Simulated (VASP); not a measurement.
# SbP3 (P-6c2) in VASP: single point with PBE

Aim: the single point of SbP3 with PBE.

Everything below comes from runs of VASP 6.6.1. Logs are shortened: lines on timing, memory, paths and dates and some standing lists are left out, and cuts for length are marked.

## Step 1: The cell of the first run

The structure is hexagonal, space group P-6c2 (No. 188). The conventional cell has a = 5.319 Å, b = 5.319 Å, c = 8.948 Å, α = 90.00°, β = 90.00°, γ = 120.00°. Within 3.8 Å of Sb (site symmetry 32) lie 6 P at 2.88 Å. Within 2.9 Å of P (site symmetry m) lie 2 P at 2.19 Å and 2 Sb at 2.88 Å.

The cell was generated, and may not be a known phase.

## Step 2: Single point, PBE

File INCAR:

```
SYSTEM = SbP3
PREC = Accurate
ENCUT = 500
EDIFF = 1E-6
ISMEAR = 0
SIGMA = 0.1
LREAL = .False.
LASPH = .True.
NELM = 120
ALGO = Normal
ISIF = 2
LWAVE = .False.
LCHARG = .True.
GGA = PE
LELF = .True.
LVHAR = .True.
NBANDS = 40
GGA_COMPAT = .False.
```

File KPOINTS:

```
Automatic mesh
0
Gamma
  6 6 4
  0 0 0
```

File POSCAR:

```
SbP3
1.0
    5.3185472817     -0.0000000030      0.0000000000
   -2.6592736383      4.6059970587      0.0000000000
    0.0000000000      0.0000000000      8.9479580959
Sb P
2 6
Direct
    0.3333333333      0.6666666667      0.5000000000
    0.3333333333      0.6666666667      0.0000000000
    0.1353858202      0.8611156949      0.7500000000
    0.1388843051      0.2742701253      0.7500000000
    0.7257298747      0.8646141798      0.7500000000
    0.7257298747      0.8611156949      0.2500000000
    0.1388843051      0.8646141798      0.2500000000
    0.1353858202      0.2742701253      0.2500000000
```

Potentials or basis: VASP PAW PBE potentials, release 64 (Sb_d_GW, P).

Run with:

```
cat potpaw_PBE.64/Sb_d_GW/POTCAR potpaw_PBE.64/P/POTCAR > POTCAR
mpirun -np 1 vasp_std > vasp.out
```

OUTCAR:

```text
SYSTEM = SbP3
   PREC = Accurate
   ENCUT = 500
   EDIFF = 1E-6
   ISMEAR = 0
   LREAL = .False.
   LASPH = .True.
   NELM = 120
   ISIF = 2
   GGA = PE

 ion  position               nearest neighbor table
   1  0.333  0.667  0.500-   3 2.88   7 2.88   5 2.88   6 2.88   8 2.88   4 2.88
   2  0.333  0.667  0.000-   3 2.88   7 2.88   5 2.88   6 2.88   8 2.88   4 2.88
   3  0.135  0.861  0.750-   5 2.19   4 2.19   1 2.88   2 2.88
   4  0.139  0.274  0.750-   5 2.19   3 2.19   1 2.88   2 2.88
   5  0.726  0.865  0.750-   4 2.19   3 2.19   1 2.88   2 2.88
   6  0.726  0.861  0.250-   8 2.19   7 2.19   1 2.88   2 2.88
   7  0.139  0.865  0.250-   6 2.19   8 2.19   1 2.88   2 2.88
   8  0.135  0.274  0.250-   6 2.19   7 2.19   1 2.88   2 2.88

  LATTYP: Found a hexagonal cell.
 ALAT       =     5.3185472817
 C/A-ratio  =     1.6824064208

  Lattice vectors:

 A1 = (   5.3185472817,  -0.0000000030,   0.0000000000)
 A2 = (  -2.6592736383,   4.6059970587,   0.0000000000)
 A3 = (   0.0000000000,   0.0000000000,   8.9479580959)

Analysis of symmetry for initial positions (statically):
=====================================================================
 Subroutine PRICEL returns:
 Original cell was already a primitive cell.

 Routine SETGRP: Setting up the symmetry group for a
 hexagonal supercell.

 Subroutine GETGRP returns: Found 12 space group operations
 (whereof  6 operations were pure point group operations)
 out of a pool of 24 trial point group operations.

The static configuration has the point symmetry D_3 .
 The point group associated with its full space group is D_3h.

Analysis of symmetry for dynamics (positions and initial velocities):
=====================================================================
 Subroutine PRICEL returns:
 Original cell was already a primitive cell.

 Routine SETGRP: Setting up the symmetry group for a
 hexagonal supercell.

 Subroutine GETGRP returns: Found 12 space group operations
 (whereof  6 operations were pure point group operations)
 out of a pool of 24 trial point group operations.

The dynamic configuration has the point symmetry D_3 .
 The point group associated with its full space group is D_3h.

 Subroutine INISYM returns: Found 12 space group operations
 (whereof  6 operations are pure point group operations),
 and found     1 'primitive' translations

[... 108 lines left out ...]
   ISIF   =      2    stress and relaxation
   ISYM   =      2    0-nonsym 1-usesym 2-fastsym
   POTIM  = 0.5000    time-step for ionic-motion
   TEBEG  =    0.0;   TEEND  =   0.0 temperature during run
   PSTRESS=    0.0 pullay stress
   NELECT =      60.0000    total number of electrons
   NUPDOWN=      -1.0000    fix difference up-down
   EMIN   =  10.00;   EMAX   =-10.00  energy-range for DOS
   EFERMI =   0.00;   METHOD = LEGACY
   ISMEAR =     0;   SIGMA  =   0.10  broadening in eV -4-tet -1-fermi 0-gaus
   EFERMI_NEDOS =   21; number of points for ismear=-14 and -15
   IALGO  =     38    algorithm
   IMIX   =      4    mixing-type and parameters
     AMIX     =   0.40;   BMIX     =  1.00
     AMIX_MAG =   1.60;   BMIX_MAG =  1.00
  volume/ion in A,a.u.               =      27.40       184.90
  Fermi-wavevector in a.u.,A,eV,Ry     =   1.062947  2.008679 15.372635  1.129857
  Thomas-Fermi vector in A             =   2.198415
   LORBIT       =      0    0 simple, 1 ext, 2 COOP (PROOUT), +10 PAW based schemes
   GGA     = PE    functional components
   LHFCALC =     F    Hartree Fock is set to
   AEXX    =    0.0000 exact exchange contribution
   IVDW    =     0    specifies the selected vdW correction
   LEPSILON=     F    determine dielectric tensor
   LRPA    =     F    only Hartree local field effects (RPA)
 non-spin polarized calculation
 Gauss-broadening in eV      SIGMA  =   0.10
  energy-cutoff  :      500.00
  volume of cell :      219.20
 maximum number of plane-waves:      5584
 NGX is ok and might be reduce to    40

 number of electron      60.0000014 magnetization

 Free energy of the ion-electron system (eV)
  ---------------------------------------------------
  ext. energy  EPLUGINS =         0.00000000
  ---------------------------------------------------
  free energy    TOTEN  =       -38.05663063 eV

  energy without entropy =      -38.03969199  energy(sigma->0) =      -38.04816131

 E-fermi :   4.0520     XC(G=0):  -8.5271

 val. band max:        4.0397218188   @ k =   0.0000   0.0000   0.0000
 cond. band min:       4.0998115457   @ k =   0.5000  -0.0000   0.0000
 fundamental gap:      0.0600897270
 Fermi energy:         4.0519884993

 k-point     1 :       0.0000    0.0000    0.0000
  band No.  band energies     occupation
      1     -25.5233      2.00000
      2     -25.5191      2.00000
      3     -25.5012      2.00000
      4     -25.5012      2.00000
      5     -25.4998      2.00000
      6     -25.4998      2.00000
[... 892 lines left out ...]
     39       7.4674      0.00000
     40       7.4679      0.00000

------------------------ aborting loop because EDIFF is reached ----------------------------------------

  FORCE on cell =-STRESS in cart. coord.  units (eV):
  Direction    XX          YY          ZZ          XY          YZ          ZX
  --------------------------------------------------------------------------------------
  -------------------------------------------------------------------------------------
  Total       -0.2311813     -0.2311813      0.4785742      0.0000000      0.0000000     -0.0000000
  in kB       -1.6897509     -1.6897509      3.4979957      0.0000000      0.0000000     -0.0000000
  external PRESSURE =       0.0394980 kB  Pullay stress =       0.0000000 kB

 VOLUME and BASIS-vectors are now :
 -----------------------------------------------------------------------------
  energy-cutoff  :      500.00
  volume of cell :      219.20
      direct lattice vectors                 reciprocal lattice vectors
     5.318547282 -0.000000003  0.000000000     0.188021267  0.108554129  0.000000000
    -2.659273638  4.605997059  0.000000000     0.000000000  0.217108259  0.000000000
     0.000000000  0.000000000  8.947958096     0.000000000  0.000000000  0.111757341

 POSITION                                       TOTAL-FORCE (eV/Angst)
 -----------------------------------------------------------------------------------
      0.00000      3.07066      4.47398        -0.000000     -0.000000     -0.000000
      0.00000      3.07066      0.00000        -0.000000     -0.000000      0.000000
     -1.56989      3.96630      6.71097        -0.070121      0.042889      0.000000
      0.00930      1.26329      6.71097        -0.002082     -0.082171     -0.000000
      1.56058      3.98241      6.71097         0.072203      0.039282      0.000000
      1.56989      3.96630      2.23699         0.070121      0.042889     -0.000000
     -1.56058      3.98241      2.23699        -0.072203      0.039282      0.000000
     -0.00930      1.26329      2.23699         0.002082     -0.082171     -0.000000
 -----------------------------------------------------------------------------------
    total drift:                               -0.000000      0.000000     -0.000000

  FREE ENERGIE OF THE ION-ELECTRON SYSTEM (eV)
  ---------------------------------------------------
  free  energy   TOTEN  =       -38.0566306296 eV

  energy  without entropy=      -38.0396919903  energy(sigma->0) =      -38.04816131
```

stdout:

```text
POSCAR found type information on POSCAR SbP
 POSCAR found :  2 types and       8 ions
 scaLAPACK will be used
 LDA part: xc-table for (Slater+PW92), standard interpolation
 POSCAR, INCAR and KPOINTS ok, starting setup
 FFT: planning ... GRIDC
 FFT: planning ... GRID_SOFT
 FFT: planning ... GRID
 WAVECAR not read
 entering main loop
```

It took 5.4 min on 1 thread of Intel Xeon Platinum 8375C at 2.90GHz (Ice Lake), shared host; peak memory 0.42 GiB.

Results:

```
Free energy            : -38.0566 eV
Pressure               : 0.0 GPa
Largest force          : 0.082 eV/Å
Band gap on the k mesh : zero (bands 30 and 31 overlap by 0.69 eV)
```

Forces in eV/Å, atoms in the order of the input:
```
Sb   0.000  0.000  0.000
Sb   0.000  0.000  0.000
P   -0.070  0.043  0.000
P   -0.002 -0.082  0.000
P    0.072  0.039  0.000
P    0.070  0.043  0.000
P   -0.072  0.039  0.000
P    0.002 -0.082  0.000
```

Caveat: spin-orbit coupling is left out, which moves the levels of the heavy elements.

The gap in the log of VASP goes by the Fermi energy; the results here count the filled bands.